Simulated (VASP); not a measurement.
# WS2 (P6_3/mmc) in VASP: a series of runs

Runs on WS2. Level: LDA. Tasks: single point, relaxation of cell and atoms.

Program: VASP 6.6.1. These are calculated values, not measurements. Logs are shortened: lines on timing, memory, paths and dates and some standing lists are left out, and cuts for length are marked.

## (1) The cell of the first run

The structure is hexagonal, space group P6_3/mmc (No. 194). Conventional cell: a = 3.112 Å, b = 3.112 Å, c = 11.838 Å, α = 90.00°, β = 90.00°, γ = 120.00°. W (site symmetry -6m2) has 6 S at 2.38 Å and 6 W at 3.11 Å within 3.2 Å. Within 3.4 Å of S (site symmetry 3m) lie 3 W at 2.38 Å and 10 S at 3.11 to 3.32 Å.

## (2) Single point, LDA

INCAR reads:

```
SYSTEM = WS2
ALGO     = Normal         ! electronic algorithm
EDIFF    = 1E-6           ! SCF threshold, eV
ENCUT    = 520            ! plane-wave cutoff, eV
ISIF     = 2              ! what is computed and relaxed
ISMEAR   = 0              ! smearing method
LASPH    = .TRUE.         ! aspherical terms in the spheres
LCHARG   = .FALSE.        ! write CHGCAR
LREAL    = .FALSE.        ! projectors in reciprocal space
LWAVE    = .FALSE.        ! write WAVECAR
NBANDS   = 35             ! bands
NELM     = 100            ! most SCF steps
PREC     = Accurate       ! precision mode
SIGMA    = 0.01           ! smearing width, eV
```

KPOINTS reads:

```
k-points
0
G
  6 6 2
  0 0 0
```

POSCAR reads:

```
WS2
1.0
    3.1116142095      0.0000000000      0.0000000000
   -1.5558071047      2.6947369522      0.0000000000
    0.0000000000      0.0000000000     11.8377695471
W S
2 4
Direct
    0.3333333333      0.6666666667      0.2500000000
    0.6666666667      0.3333333333      0.7500000000
    0.3333333333      0.6666666667      0.6178518837
    0.6666666667      0.3333333333      0.1178518837
    0.3333333333      0.6666666667      0.8821481163
    0.6666666667      0.3333333333      0.3821481163
```

Potentials or basis: VASP PAW LDA potentials, release 64 (W_sv, S).

Launch:

```
$ cat potpaw_LDA.64/W_sv/POTCAR potpaw_LDA.64/S/POTCAR > POTCAR
$ mpirun -np 1 vasp_std > vasp.out
```

OUTCAR:

```text
SYSTEM = WS2
   EDIFF = 1E-6
   ENCUT = 520
   ISIF = 2
   ISMEAR = 0
   LASPH = .TRUE.
   LREAL = .FALSE.
   NELM = 100
   PREC = Accurate

 ion  position               nearest neighbor table
   1  0.333  0.667  0.250-   4 2.38   6 2.38   4 2.38   6 2.38   4 2.38   6 2.38
   2  0.667  0.333  0.750-   3 2.38   5 2.38   3 2.38   5 2.38   3 2.38   5 2.38
   3  0.333  0.667  0.618-   2 2.38   2 2.38   2 2.38
   4  0.667  0.333  0.118-   1 2.38   1 2.38   1 2.38
   5  0.333  0.667  0.882-   2 2.38   2 2.38   2 2.38
   6  0.667  0.333  0.382-   1 2.38   1 2.38   1 2.38

  LATTYP: Found a hexagonal cell.
 ALAT       =     3.1116142095
 C/A-ratio  =     3.8043821470

  Lattice vectors:

 A1 = (   3.1116142095,   0.0000000000,   0.0000000000)
 A2 = (  -1.5558071047,   2.6947369522,   0.0000000000)
 A3 = (   0.0000000000,   0.0000000000,  11.8377695471)

Analysis of symmetry for initial positions (statically):
=====================================================================
 Subroutine PRICEL returns:
 Original cell was already a primitive cell.

 Routine SETGRP: Setting up the symmetry group for a
 hexagonal supercell.

 Subroutine GETGRP returns: Found 24 space group operations
 (whereof 12 operations were pure point group operations)
 out of a pool of 24 trial point group operations.

The static configuration has the point symmetry D_3d.
 The point group associated with its full space group is D_6h.

Analysis of symmetry for dynamics (positions and initial velocities):
=====================================================================
 Subroutine PRICEL returns:
 Original cell was already a primitive cell.

 Routine SETGRP: Setting up the symmetry group for a
 hexagonal supercell.

 Subroutine GETGRP returns: Found 24 space group operations
 (whereof 12 operations were pure point group operations)
 out of a pool of 24 trial point group operations.

The dynamic configuration has the point symmetry D_3d.
 The point group associated with its full space group is D_6h.

 Subroutine INISYM returns: Found 24 space group operations
 (whereof 12 operations are pure point group operations),
 and found     1 'primitive' translations

----------------------------------------------------------------------------------------

                                     Primitive cell

  volume of cell :      99.2595

  direct lattice vectors                    reciprocal lattice vectors
     3.111614209  0.000000000  0.000000000     0.321376602  0.185546867  0.000000000
    -1.555807105  2.694736952  0.000000000     0.000000000  0.371093735  0.000000000
     0.000000000  0.000000000 11.837769547     0.000000000  0.000000000  0.084475373

  length of vectors
     3.111614209  3.111614209 11.837769547     0.371093735  0.371093735  0.084475373

  position of ions in fractional coordinates (direct lattice)
     0.333333333  0.666666667  0.250000000
     0.666666667  0.333333333  0.750000000
     0.333333333  0.666666667  0.617851884
     0.666666667  0.333333333  0.117851884
     0.333333333  0.666666667  0.882148116
     0.666666667  0.333333333  0.382148116

  ion indices of the primitive-cell ions
   primitive index   ion index
                 1           1
                 2           2
                 3           3
                 4           4
                 5           5
                 6           6

----------------------------------------------------------------------------------------

 KPOINTS: k-points

Automatic generation of k-mesh.
 Grid dimensions read from file:
 generate k-points for:    6    6    2

 Generating k-lattice:

  Cartesian coordinates                     Fractional coordinates (reciprocal lattice)
     0.053562767  0.030924478  0.000000000     0.166666667  0.000000000  0.000000000
     0.000000000  0.061848956  0.000000000     0.000000000  0.166666667  0.000000000
     0.000000000  0.000000000  0.042237687     0.000000000  0.000000000  0.500000000

  Length of vectors
     0.061848956  0.061848956  0.042237687

  Shift w.r.t. Gamma in fractional coordinates (k-lattice)
     0.000000000  0.000000000  0.000000000

 Subroutine IBZKPT returns following result:
 ===========================================

 Found     14 irreducible k-points:

 Following reciprocal coordinates:
            Coordinates               Weight
  0.000000  0.000000  0.000000      1.000000
  0.166667 -0.000000  0.000000      6.000000
  0.333333 -0.000000  0.000000      6.000000
  0.500000 -0.000000  0.000000      3.000000
  0.166667  0.166667  0.000000      6.000000
  0.333333  0.166667  0.000000     12.000000
  0.333333  0.333333  0.000000      2.000000
  0.000000  0.000000  0.500000      1.000000
  0.166667 -0.000000  0.500000      6.000000
  0.333333 -0.000000  0.500000      6.000000
  0.500000 -0.000000  0.500000      3.000000
  0.166667  0.166667  0.500000      6.000000
  0.333333  0.166667  0.500000     12.000000
  0.333333  0.333333  0.500000      2.000000
   k-points           NKPTS =     14   k-points in BZ     NKDIM =     14   number of bands    NBANDS=     35
   number of dos      NEDOS =    301   number of ions     NIONS =      6
   total plane-waves  NPLWV =  51840
   dimension x,y,z NGX =    24 NGY =   24 NGZ =   90
   dimension x,y,z NGXF=    48 NGYF=   48 NGZF=  180
   ions per type =               2   4
   NGX,Y,Z   is equivalent  to a cutoff of  12.82, 12.82, 12.64 a.u.
   NGXF,Y,Z  is equivalent  to a cutoff of  25.65, 25.65, 25.28 a.u.
 SYSTEM =  WS2
   PREC   = accura    normal or accurate (medium, high low for compatibility)
   ISTART =      0    job   : 0-new  1-cont  2-samecut
   ICHARG =      2    charge: 1-file 2-atom 10-const
   ISPIN  =      1    spin polarized calculation?
   LNONCOLLINEAR =      F non collinear calculations
   LSORBIT =      F    spin-orbit coupling
   LASPH  =      T    aspherical Exc in radial PAW
   ENCUT  =  520.0 eV  38.22 Ry    6.18 a.u.   5.79  5.79 22.01*2*pi/ulx,y,z
   NELM   =    100;   NELMIN=  2; NELMDL= -5     # of ELM steps
   EDIFF  = 0.1E-05   stopping-criterion for ELM
   LREAL  =      F    real-space projection
   EDIFFG = 0.1E-04   stopping-criterion for IOM
   NSW    =      0    number of steps for IOM
   IBRION =     -1    ionic relax: 0-MD 1-quasi-New 2-CG
   NFREE  =      0    steps in history (QN), initial steepest desc. (CG)
   ISIF   =      2    stress and relaxation
   ISYM   =      2    0-nonsym 1-usesym 2-fastsym
   POTIM  = 0.5000    time-step for ionic-motion
   TEBEG  =    0.0;   TEEND  =   0.0 temperature during run
   PSTRESS=    0.0 pullay stress
   NELECT =      52.0000    total number of electrons
   NUPDOWN=      -1.0000    fix difference up-down
   EMIN   =  10.00;   EMAX   =-10.00  energy-range for DOS
   EFERMI =   0.00;   METHOD = LEGACY
   ISMEAR =     0;   SIGMA  =   0.01  broadening in eV -4-tet -1-fermi 0-gaus
   EFERMI_NEDOS =   21; number of points for ismear=-14 and -15
   IALGO  =     38    algorithm
   IMIX   =      4    mixing-type and parameters
     AMIX     =   0.40;   BMIX     =  1.00
     AMIX_MAG =   1.60;   BMIX_MAG =  1.00
  volume/ion in A,a.u.               =      16.54       111.64
  Fermi-wavevector in a.u.,A,eV,Ry     =   1.319731  2.493929 23.697115  1.741689
  Thomas-Fermi vector in A             =   2.449608
   LORBIT       =      0    0 simple, 1 ext, 2 COOP (PROOUT), +10 PAW based schemes
   GGA     = CA    functional components
   LHFCALC =     F    Hartree Fock is set to
   AEXX    =    0.0000 exact exchange contribution
   IVDW    =     0    specifies the selected vdW correction
   LEPSILON=     F    determine dielectric tensor
   LRPA    =     F    only Hartree local field effects (RPA)
 non-spin polarized calculation
 Gauss-broadening in eV      SIGMA  =   0.01
  energy-cutoff  :      520.00
  volume of cell :       99.26
 maximum number of plane-waves:      2696
 NGX is ok and might be reduce to    24
   NGX = 11   NGY = 11   NGZ = 45

 number of electron      51.9999996 magnetization

 Free energy of the ion-electron system (eV)
  ---------------------------------------------------
  ext. energy  EPLUGINS =         0.00000000
  ---------------------------------------------------
  free energy    TOTEN  =       -52.49843879 eV

  energy without entropy =      -52.49843879  energy(sigma->0) =      -52.49843879

 E-fermi :   8.6112     XC(G=0): -11.6468

 val. band max:        8.3629688380   @ k =   0.0000   0.0000   0.0000
 cond. band min:       9.0557086294   @ k =   0.1667   0.1667   0.0000
 fundamental gap:      0.6927397914
 Fermi energy:         8.6111915284

 k-point     1 :       0.0000    0.0000    0.0000
  band No.  band energies     occupation
      1     -65.8611      2.00000
      2     -65.8611      2.00000
      3     -30.4408      2.00000
      4     -30.4406      2.00000
      5     -30.1987      2.00000
      6     -30.1987      2.00000
[... 27 lines left out ...]
     34      10.9405      0.00000
     35      13.2153      0.00000

 k-point     2 :       0.1667   -0.0000    0.0000
  band No.  band energies     occupation
      1     -65.8551      2.00000
      2     -65.8551      2.00000
      3     -30.4203      2.00000
      4     -30.4202      2.00000
      5     -30.3100      2.00000
      6     -30.3100      2.00000
[... 27 lines left out ...]
     34      11.4678      0.00000
     35      14.9149      0.00000

 k-point     3 :       0.3333   -0.0000    0.0000
  band No.  band energies     occupation
      1     -65.8430      2.00000
      2     -65.8430      2.00000
      3     -30.5267      2.00000
      4     -30.5266      2.00000
      5     -30.3791      2.00000
      6     -30.3790      2.00000
[... 27 lines left out ...]
     34      12.5365      0.00000
     35      14.0209      0.00000

 k-point     4 :       0.5000   -0.0000    0.0000
  band No.  band energies     occupation
      1     -65.8370      2.00000
      2     -65.8369      2.00000
      3     -30.6321      2.00000
      4     -30.6321      2.00000
      5     -30.3584      2.00000
      6     -30.3583      2.00000
[... 27 lines left out ...]
     34      12.6164      0.00000
     35      12.8683      0.00000

 k-point     5 :       0.1667    0.1667    0.0000
  band No.  band energies     occupation
      1     -65.8460      2.00000
      2     -65.8460      2.00000
      3     -30.4528      2.00000
      4     -30.4528      2.00000
      5     -30.3894      2.00000
      6     -30.3894      2.00000
[... 258 lines left out ...]
 k-point    12 :       0.1667    0.1667    0.5000
  band No.  band energies     occupation
      1     -65.8460      2.00000
      2     -65.8460      2.00000
      3     -30.4528      2.00000
      4     -30.4528      2.00000
      5     -30.3894      2.00000
      6     -30.3894      2.00000
[... 27 lines left out ...]
     34      12.4441      0.00000
     35      15.4222      0.00000

 k-point    13 :       0.3333    0.1667    0.5000
  band No.  band energies     occupation
      1     -65.8369      2.00000
      2     -65.8369      2.00000
      3     -30.5782      2.00000
      4     -30.5782      2.00000
      5     -30.3584      2.00000
      6     -30.3584      2.00000
[... 27 lines left out ...]
     34      12.6200      0.00000
     35      14.2380      0.00000

 k-point    14 :       0.3333    0.3333    0.5000
  band No.  band energies     occupation
      1     -65.8339      2.00000
      2     -65.8339      2.00000
      3     -30.5229      2.00000
      4     -30.5229      2.00000
      5     -30.4803      2.00000
      6     -30.4803      2.00000
[... 27 lines left out ...]
     34      13.1854      0.00000
     35      15.0121      0.00000

------------------------ aborting loop because EDIFF is reached ----------------------------------------

  FORCE on cell =-STRESS in cart. coord.  units (eV):
  Direction    XX          YY          ZZ          XY          YZ          ZX
  --------------------------------------------------------------------------------------
  -------------------------------------------------------------------------------------
  Total        1.5114275      1.5114275      1.5219627      0.0000000      0.0000000      0.0000000
  in kB       24.3964085     24.3964085     24.5664596      0.0000000      0.0000000      0.0000000
  external PRESSURE =      24.4530922 kB  Pullay stress =       0.0000000 kB

 VOLUME and BASIS-vectors are now :
 -----------------------------------------------------------------------------
  energy-cutoff  :      520.00
  volume of cell :       99.26
      direct lattice vectors                 reciprocal lattice vectors
     3.111614209  0.000000000  0.000000000     0.321376602  0.185546867  0.000000000
    -1.555807105  2.694736952  0.000000000     0.000000000  0.371093735  0.000000000
     0.000000000  0.000000000 11.837769547     0.000000000  0.000000000  0.084475373

 POSITION                                       TOTAL-FORCE (eV/Angst)
 -----------------------------------------------------------------------------------
     -0.00000      1.79649      2.95944        -0.000000     -0.000000     -0.000000
      1.55581      0.89825      8.87833         0.000000     -0.000000     -0.000000
     -0.00000      1.79649      7.31399         0.000000      0.000000     -0.047896
      1.55581      0.89825      1.39510         0.000000      0.000000     -0.047896
     -0.00000      1.79649     10.44267        -0.000000     -0.000000      0.047896
      1.55581      0.89825      4.52378         0.000000     -0.000000      0.047896
 -----------------------------------------------------------------------------------
    total drift:                                0.000000     -0.000000      0.000000

  FREE ENERGIE OF THE ION-ELECTRON SYSTEM (eV)
  ---------------------------------------------------
  free  energy   TOTEN  =       -52.4984387900 eV

  energy  without entropy=      -52.4984387900  energy(sigma->0) =      -52.49843879
```

Wall time 62 s (1 thread of AMD EPYC 7R43 (Zen 3), shared host); peak memory 0.16 GiB.

Results:

```yaml
Free_energy: -52.4984 eV
Pressure: 2.4 GPa
Largest_force: 0.048 eV/Å
Band_gap_on_the_k_mesh: 0.69 eV (least direct gap 1.92 eV)
```

Forces on the atoms (eV/Å):
```
W    0.000  0.000  0.000
W    0.000  0.000  0.000
S    0.000  0.000 -0.048
S    0.000  0.000 -0.048
S    0.000  0.000  0.048
S    0.000  0.000  0.048
```

Caveat: spin-orbit coupling is left out, which moves the levels of the heavy elements.

## (3) Relaxation of cell and atoms, LDA, target pressure 2 GPa, at which the enthalpy is minimised

This run uses another cell than the first one, of 17.16 Å³/atom.

INCAR reads:

```
SYSTEM = WS2
  ALGO = Normal
  EDIFF = 1E-6
  EDIFFG = -0.002
  ENCUT = 600
  IBRION = 2
  ISIF = 3
  ISMEAR = 0
  LASPH = .TRUE.
  LCHARG = .FALSE.
  LREAL = .FALSE.
  LWAVE = .FALSE.
  NELM = 60
  NSW = 100
  PREC = Accurate
  PSTRESS = 20.0
  SIGMA = 0.01
```

KPOINTS is that of step 2.

POSCAR reads:

```
WS2
1.0
    3.1268234070      0.0000000000      0.0000000000
   -1.5634117035      2.7079085036      0.0000000000
    0.0000000000      0.0000000000     12.1591875586
W S
2 4
Direct
    0.3333333333      0.6666666667      0.2500000000
    0.6666666667      0.3333333333      0.7500000000
    0.3333333333      0.6666666667      0.6215353982
    0.6666666667      0.3333333333      0.1215353982
    0.3333333333      0.6666666667      0.8784646018
    0.6666666667      0.3333333333      0.3784646018
```

Potentials or basis: VASP PAW LDA potentials, release 64 (W_sv, S).

Launch:

```
$ cat potpaw_LDA.64/W_sv/POTCAR potpaw_LDA.64/S/POTCAR > POTCAR
$ mpirun -np 1 vasp_std > vasp.out
```

Wall time 11 min (1 thread of AMD EPYC 7R43 (Zen 3), shared host); peak memory 0.24 GiB.

It converged, with:

* Free energy: -52.5039 eV
* Relaxed volume: 16.58 Å³/atom
* Relaxed cell: a = 3.115 Å, b = 3.115 Å, c = 11.842 Å, α = 90.00°, β = 90.00°, γ = 120.00°
* Space group after relaxing (to 0.1 Å): P6_3/mmc (No. 194)
* Energy change on relaxing (the run minimises the enthalpy): +3.4 meV/atom
* Ionic steps: 16
* Pressure after relaxing: 2.0 GPa
* Band gap on the k mesh: 0.69 eV (least direct gap 1.91 eV)

The path:
```csv
step,energy change (eV),largest force (eV/Å),pressure (GPa),volume (Å³)
1,0.0000,0.0508,0.45,102.95
2,0.0368,0.4535,4.81,100.51
3,0.0075,0.2102,2.11,101.96
4,0.0091,0.1048,2.08,101.38
5,0.0153,0.0093,2.03,100.75
6,0.0158,0.0129,2.04,100.40
7,0.0227,0.0269,2.19,99.36
8,0.0251,0.0309,2.22,99.15
9,0.0206,0.0207,1.91,99.47
10,0.0202,0.0199,1.92,99.50
11,0.0194,0.0178,1.84,99.57
12,0.0198,0.0189,1.85,99.53
13,0.0200,0.0195,1.86,99.52
14,0.0201,0.0199,1.86,99.51
15,0.0211,0.0302,2.18,99.43
16,0.0204,0.0007,2.00,99.48
```

Final structure:
```
CELL_PARAMETERS angstrom
3.11456 0.00000 0.00000
-1.55728 2.69729 0.00000
0.00000 0.00000 11.84166
ATOMIC_POSITIONS crystal
W 0.33333 0.66667 0.25000
W 0.66667 0.33333 0.75000
S 0.33333 0.66667 0.61779
S 0.66667 0.33333 0.11779
S 0.33333 0.66667 0.88221
S 0.66667 0.33333 0.38221
```

Levels at points of the mesh, in eV from the valence-band top:
| k point | band 23 | band 24 | band 25 | band 26 | band 27 | band 28 | band 29 | band 30 |
| --- | --- | --- | --- | --- | --- | --- | --- | --- |
| (0.00, 0.00, 0.00) | -2.30 | -1.57 | -1.30 | 0.00 | 2.24 | 2.24 | 2.25 | 2.25 |
| (0.50, 0.00, 0.00) | -2.11 | -1.94 | -1.77 | -1.68 | 2.29 | 2.35 | 2.44 | 2.93 |
| (0.00, 0.00, 0.50) | -2.35 | -2.35 | -0.32 | -0.32 | 2.22 | 2.22 | 2.22 | 2.22 |
| (0.50, 0.00, 0.50) | -1.94 | -1.94 | -1.78 | -1.78 | 2.31 | 2.31 | 2.73 | 2.73 |

Caveat: the cell is relaxed towards a set pressure, so the run minimises the enthalpy, not the energy; spin-orbit coupling is left out, which moves the levels of the heavy elements. LDA usually gives volumes a few per cent too small.
